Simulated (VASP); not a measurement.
# MgS (P6_3mc) in VASP: single point with HSE06

Aim: the single point of MgS with HSE06.

All numbers are computed with VASP 6.6.1; they aren't measurements. Logs are shortened: lines on timing, memory, paths and dates and some standing lists are left out, and cuts for length are marked.

## Step 1: The cell of the first run

Symmetry: P6_3mc, No. 186, hexagonal system. The conventional cell has a = 4.029 Å, b = 4.029 Å, c = 6.454 Å, α = 90.00°, β = 90.00°, γ = 120.00°. Within 3.2 Å of Mg (site symmetry 3m) lie 4 S at 2.45 to 2.46 Å. Within 3.2 Å of S (site symmetry 3m) lie 4 Mg at 2.45 to 2.46 Å.

## Step 2: Single point, HSE06

POSCAR

```
MgS
1.0
    4.0286256320      0.0000000000      0.0000000000
   -2.0143128160      3.4888921397      0.0000000000
    0.0000000000      0.0000000000      6.4543927776
Mg S
2 2
Direct
    0.3333333333      0.6666666667     -0.0028727191
    0.6666666667      0.3333333333      0.4971272809
    0.3333333333      0.6666666667      0.3778727191
    0.6666666667      0.3333333333      0.8778727191
```

INCAR.step1

```
ALGO = Normal
EDIFF = 1E-5
ENCUT = 520
GGA = PE
GGA_COMPAT = False
ISIF = 2
ISMEAR = 0
LASPH = True
LREAL = False
LWAVE = True
NBANDS = 16
NELM = 120
PREC = Accurate
SIGMA = 0.01
```

INCAR.step2

```
ALGO = Normal
EDIFF = 1E-6
ENCUT = 520
GGA = PE
GGA_COMPAT = False
HFSCREEN = 0.2079
ISIF = 2
ISMEAR = 0
ISTART = 1
LASPH = True
LCHARG = True
LELF = True
LHFCALC = True
LREAL = False
LVHAR = True
LWAVE = False
NBANDS = 16
NELM = 120
PREC = Accurate
PRECFOCK = Normal
SIGMA = 0.01
```

KPOINTS

```
k-points
0
Gamma
  6 6 4
```

Potentials or basis: VASP PAW PBE potentials, release 64 (Mg, S).

On the command line:

```
> cat potpaw_PBE.64/Mg/POTCAR potpaw_PBE.64/S/POTCAR > POTCAR
> cp INCAR.step1 INCAR
> mpirun -np 1 vasp_std > vasp.out
> cp INCAR.step2 INCAR
> mpirun -np 1 vasp_std > vasp.out
```

OUTCAR:

```text
EDIFF = 1E-6
   ENCUT = 520
   GGA = PE
   HFSCREEN = 0.2079
   ISIF = 2
   ISMEAR = 0
   ISTART = 1
   LASPH = True
   LHFCALC = True
   LREAL = False
   NELM = 120
   PREC = Accurate
   PRECFOCK = Normal

 ion  position               nearest neighbor table
   1  0.333  0.667  0.997-   4 2.45   4 2.45   4 2.45   3 2.46
   2  0.667  0.333  0.497-   3 2.45   3 2.45   3 2.45   4 2.46
   3  0.333  0.667  0.378-   2 2.45   2 2.45   2 2.45   1 2.46
   4  0.667  0.333  0.878-   1 2.45   1 2.45   1 2.45   2 2.46

  LATTYP: Found a hexagonal cell.
 ALAT       =     4.0286256320
 C/A-ratio  =     1.6021326793

  Lattice vectors:

 A1 = (   4.0286256320,   0.0000000000,   0.0000000000)
 A2 = (  -2.0143128160,   3.4888921397,   0.0000000000)
 A3 = (   0.0000000000,   0.0000000000,   6.4543927776)

Analysis of symmetry for initial positions (statically):
=====================================================================
 Subroutine PRICEL returns:
 Original cell was already a primitive cell.

 Routine SETGRP: Setting up the symmetry group for a
 hexagonal supercell.

 Subroutine GETGRP returns: Found 12 space group operations
 (whereof  6 operations were pure point group operations)
 out of a pool of 24 trial point group operations.

The static configuration has the point symmetry C_3v.
 The point group associated with its full space group is C_6v.

Analysis of symmetry for dynamics (positions and initial velocities):
=====================================================================
 Subroutine PRICEL returns:
 Original cell was already a primitive cell.

 Routine SETGRP: Setting up the symmetry group for a
 hexagonal supercell.

 Subroutine GETGRP returns: Found 12 space group operations
 (whereof  6 operations were pure point group operations)
 out of a pool of 24 trial point group operations.

The dynamic configuration has the point symmetry C_3v.
 The point group associated with its full space group is C_6v.

 Subroutine INISYM returns: Found 12 space group operations
 (whereof  6 operations are pure point group operations),
 and found     1 'primitive' translations

----------------------------------------------------------------------------------------

                                     Primitive cell

  volume of cell :      90.7193

  direct lattice vectors                    reciprocal lattice vectors
     4.028625632  0.000000000  0.000000000     0.248223611  0.143311968  0.000000000
    -2.014312816  3.488892140  0.000000000     0.000000000  0.286623937  0.000000000
     0.000000000  0.000000000  6.454392778     0.000000000  0.000000000  0.154933242

  length of vectors
     4.028625632  4.028625632  6.454392778     0.286623937  0.286623937  0.154933242

  position of ions in fractional coordinates (direct lattice)
     0.333333333  0.666666667  0.997127281
     0.666666667  0.333333333  0.497127281
     0.333333333  0.666666667  0.377872719
     0.666666667  0.333333333  0.877872719

  ion indices of the primitive-cell ions
   primitive index   ion index
                 1           1
                 2           2
                 3           3
                 4           4

----------------------------------------------------------------------------------------

 KPOINTS: k-points

Automatic generation of k-mesh.
 Grid dimensions read from file:
 generate k-points for:    6    6    4

 Generating k-lattice:

  Cartesian coordinates                     Fractional coordinates (reciprocal lattice)
     0.041370602  0.023885328  0.000000000     0.166666667  0.000000000  0.000000000
     0.000000000  0.047770656  0.000000000     0.000000000  0.166666667  0.000000000
     0.000000000  0.000000000  0.038733311     0.000000000  0.000000000  0.250000000

  Length of vectors
     0.047770656  0.047770656  0.038733311

  Shift w.r.t. Gamma in fractional coordinates (k-lattice)
     0.000000000  0.000000000  0.000000000

 Subroutine IBZKPT returns following result:
 ===========================================

 Found     21 irreducible k-points:

 Following reciprocal coordinates:
            Coordinates               Weight
  0.000000  0.000000  0.000000      1.000000
  0.166667  0.000000  0.000000      6.000000
  0.333333  0.000000  0.000000      6.000000
  0.500000  0.000000  0.000000      3.000000
  0.166667  0.166667  0.000000      6.000000
  0.333333  0.166667  0.000000     12.000000
[... 13 lines left out ...]
  0.333333  0.166667  0.500000     12.000000
  0.333333  0.333333  0.500000      2.000000
   k-points           NKPTS =     21   k-points in BZ     NKDIM =    144   number of bands    NBANDS=     16
   number of dos      NEDOS =    301   number of ions     NIONS =      4
   total plane-waves  NPLWV =  43200
   dimension x,y,z NGX =    30 NGY =   30 NGZ =   48
   dimension x,y,z NGXF=    60 NGYF=   60 NGZF=   96
   ions per type =               2   2
   NGX,Y,Z   is equivalent  to a cutoff of  12.38, 12.38, 12.36 a.u.
   NGXF,Y,Z  is equivalent  to a cutoff of  24.76, 24.76, 24.73 a.u.
 SYSTEM =  unknown system
   PREC   = accura    normal or accurate (medium, high low for compatibility)
   ISTART =      1    job   : 0-new  1-cont  2-samecut
   ICHARG =      0    charge: 1-file 2-atom 10-const
   ISPIN  =      1    spin polarized calculation?
   LNONCOLLINEAR =      F non collinear calculations
   LSORBIT =      F    spin-orbit coupling
   LASPH  =      T    aspherical Exc in radial PAW
   ENCUT  =  520.0 eV  38.22 Ry    6.18 a.u.   7.49  7.49 12.00*2*pi/ulx,y,z
   NELM   =    120;   NELMIN=  2; NELMDL=  0     # of ELM steps
   EDIFF  = 0.1E-05   stopping-criterion for ELM
   LREAL  =      F    real-space projection
   EDIFFG = 0.1E-04   stopping-criterion for IOM
   NSW    =      0    number of steps for IOM
   IBRION =     -1    ionic relax: 0-MD 1-quasi-New 2-CG
   NFREE  =      0    steps in history (QN), initial steepest desc. (CG)
   ISIF   =      2    stress and relaxation
   ISYM   =      3    0-nonsym 1-usesym 2-fastsym
   POTIM  = 0.5000    time-step for ionic-motion
   TEBEG  =    0.0;   TEEND  =   0.0 temperature during run
   PSTRESS=    0.0 pullay stress
   NELECT =      16.0000    total number of electrons
   NUPDOWN=      -1.0000    fix difference up-down
   EMIN   =  10.00;   EMAX   =-10.00  energy-range for DOS
   EFERMI =   0.00;   METHOD = LEGACY
   ISMEAR =     0;   SIGMA  =   0.01  broadening in eV -4-tet -1-fermi 0-gaus
   EFERMI_NEDOS =   21; number of points for ismear=-14 and -15
   IALGO  =     38    algorithm
   IMIX   =      1    mixing-type and parameters
     AMIX     =   0.40;   BMIX     =  1.00
     AMIX_MAG =   1.60;   BMIX_MAG =  1.00
  volume/ion in A,a.u.               =      22.68       153.05
  Fermi-wavevector in a.u.,A,eV,Ry     =   0.918082  1.734924 11.468008  0.842875
  Thomas-Fermi vector in A             =   2.043124
   LORBIT       =      0    0 simple, 1 ext, 2 COOP (PROOUT), +10 PAW based schemes
   GGA     = PE    functional components
   LHFCALC =     T    Hartree Fock is set to
   PRECFOCK=normal    Normal, Fast or Accurate (Low or Medium for compatibility)
   ENCUT4O =  -1.0   cutoff for four orbital integrals eV
   NKREDX  =     1    reduce k-point grid by
   NKREDY  =     1    reduce k-point grid by
   NKREDZ  =     1    reduce k-point grid by
   AEXX    =    0.2500 exact exchange contribution
   HFSCREEN=    0.2079 screening length (either q_TF or 0.3 A-1)
   HFSCREENC=   0.2079 screening length for correlation (either q_TF or 0.3 A-1)
   ENCUTFOCK=  -1.0 apply spherical cutoff to Coloumb kernel
   IVDW    =     0    specifies the selected vdW correction
   LEPSILON=     F    determine dielectric tensor
   LRPA    =     F    only Hartree local field effects (RPA)
 non-spin polarized calculation
 Gauss-broadening in eV      SIGMA  =   0.01
  energy-cutoff  :      520.00
  volume of cell :       90.72
 maximum number of plane-waves:      2463
 NGX is ok and might be reduce to    30

 number of electron      16.0000003 magnetization

 Free energy of the ion-electron system (eV)
  ---------------------------------------------------
  ext. energy  EPLUGINS =         0.00000000
  ---------------------------------------------------
  free energy    TOTEN  =       -19.72981460 eV

  energy without entropy =      -19.72981460  energy(sigma->0) =      -19.72981460

 E-fermi :   0.5186     XC(G=0):  -7.0123

 val. band max:        0.4345333234   @ k =   0.0000   0.0000   0.0000
 cond. band min:       4.9505797605   @ k =   0.0000   0.0000   0.0000
 fundamental gap:      4.5160464371
 Fermi energy:         0.5186409257

 k-point     1 :       0.0000    0.0000    0.0000
  band No.  band energies     occupation
      1     -12.1045      2.00000
      2     -11.3092      2.00000
      3      -3.0422      2.00000
      4      -0.1389      2.00000
      5      -0.1389      2.00000
      6       0.3157      2.00000
[... 8 lines left out ...]
     15      10.2480      0.00000
     16      10.8520      0.00000

 k-point     2 :       0.1667    0.0000    0.0000
  band No.  band energies     occupation
      1     -11.9579      2.00000
      2     -11.2380      2.00000
      3      -2.8079      2.00000
      4      -0.9435      2.00000
      5      -0.5033      2.00000
      6      -0.3607      2.00000
[... 8 lines left out ...]
     15      10.3676      0.00000
     16      10.4300      0.00000

 k-point     3 :       0.3333    0.0000    0.0000
  band No.  band energies     occupation
      1     -11.6094      2.00000
      2     -11.1181      2.00000
      3      -2.3405      2.00000
      4      -2.0615      2.00000
      5      -1.6580      2.00000
      6      -0.7173      2.00000
[... 8 lines left out ...]
     15      10.3676      0.00000
     16      11.9515      0.00000

 k-point     4 :       0.5000    0.0000    0.0000
  band No.  band energies     occupation
      1     -11.3692      2.00000
      2     -11.1049      2.00000
      3      -2.7837      2.00000
      4      -2.1754      2.00000
      5      -1.5822      2.00000
      6      -0.8705      2.00000
[... 8 lines left out ...]
     15      10.7778      0.00000
     16      12.9124      0.00000

 k-point     5 :       0.1667    0.1667    0.0000
  band No.  band energies     occupation
      1     -11.7077      2.00000
      2     -11.1420      2.00000
      3      -2.3898      2.00000
      4      -1.6067      2.00000
      5      -1.5882      2.00000
      6      -0.6625      2.00000
[... 8 lines left out ...]
     15      10.7135      0.00000
     16      10.9786      0.00000

 k-point     6 :       0.3333    0.1667    0.0000
  band No.  band energies     occupation
      1     -11.3805      2.00000
      2     -11.0962      2.00000
      3      -2.4842      2.00000
      4      -2.0396      2.00000
      5      -1.6098      2.00000
      6      -1.2540      2.00000
[... 8 lines left out ...]
     15      10.5934      0.00000
     16      12.1829      0.00000
[... 210 lines left out ...]
 k-point    18 :       0.5000    0.0000    0.5000
  band No.  band energies     occupation
      1     -11.2343      2.00000
      2     -11.2343      2.00000
      3      -2.9005      2.00000
      4      -2.9005      2.00000
      5      -0.4907      2.00000
      6      -0.4907      2.00000
[... 8 lines left out ...]
     15      11.2071      0.00000
     16      11.2071      0.00000

 k-point    19 :       0.1667    0.1667    0.5000
  band No.  band energies     occupation
      1     -11.4380      2.00000
      2     -11.4380      2.00000
      3      -2.1777      2.00000
      4      -2.1777      2.00000
      5      -0.6456      2.00000
      6      -0.6456      2.00000
[... 8 lines left out ...]
     15      10.6439      0.00000
     16      10.6439      0.00000

 k-point    20 :       0.3333    0.1667    0.5000
  band No.  band energies     occupation
      1     -11.2364      2.00000
      2     -11.2364      2.00000
      3      -2.6781      2.00000
      4      -2.6781      2.00000
      5      -1.0758      2.00000
      6      -1.0758      2.00000
[... 8 lines left out ...]
     15      11.1682      0.00000
     16      11.1682      0.00000

 k-point    21 :       0.3333    0.3333    0.5000
  band No.  band energies     occupation
      1     -11.1671      2.00000
      2     -11.1671      2.00000
      3      -2.5545      2.00000
      4      -2.5545      2.00000
      5      -1.6759      2.00000
      6      -1.6759      2.00000
[... 8 lines left out ...]
     15      11.0176      0.00000
     16      11.0176      0.00000

------------------------ aborting loop because EDIFF is reached ----------------------------------------

  FORCE on cell =-STRESS in cart. coord.  units (eV):
  Direction    XX          YY          ZZ          XY          YZ          ZX
  --------------------------------------------------------------------------------------
  -------------------------------------------------------------------------------------
  Total       -0.0798642     -0.0798642     -0.0978416      0.0000000      0.0000000      0.0000000
  in kB       -1.4104669     -1.4104669     -1.7279623      0.0000000      0.0000000      0.0000000
  external PRESSURE =      -1.5162987 kB  Pullay stress =       0.0000000 kB

 VOLUME and BASIS-vectors are now :
 -----------------------------------------------------------------------------
  energy-cutoff  :      520.00
  volume of cell :       90.72
      direct lattice vectors                 reciprocal lattice vectors
     4.028625632  0.000000000  0.000000000     0.248223611  0.143311968  0.000000000
    -2.014312816  3.488892140  0.000000000     0.000000000  0.286623937  0.000000000
     0.000000000  0.000000000  6.454392778     0.000000000  0.000000000  0.154933242

 POSITION                                       TOTAL-FORCE (eV/Angst)
 -----------------------------------------------------------------------------------
     -0.00000      2.32593      6.43585         0.000000     -0.000000     -0.000956
      2.01431      1.16296      3.20865        -0.000000      0.000000     -0.000956
     -0.00000      2.32593      2.43894        -0.000000     -0.000000      0.000956
      2.01431      1.16296      5.66614        -0.000000      0.000000      0.000956
 -----------------------------------------------------------------------------------
    total drift:                                0.000000      0.000000      0.000158

  FREE ENERGIE OF THE ION-ELECTRON SYSTEM (eV)
  ---------------------------------------------------
  free  energy   TOTEN  =       -19.7298146043 eV

  energy  without entropy=      -19.7298146043  energy(sigma->0) =      -19.72981460
```

Run time: 59 min. Hardware: 1 thread of Oxide Virtual Turin-like, shared host; peak memory 0.32 GiB.

Results:

- Free energy: -19.7298 eV
- Pressure: -0.2 GPa
- Band gap on the k mesh: 4.52 eV

Caveat: the structure was generated, so it needn't be the stable form of MgS; the PAW data sets were made with another functional, which shifts forces and pressure a little.
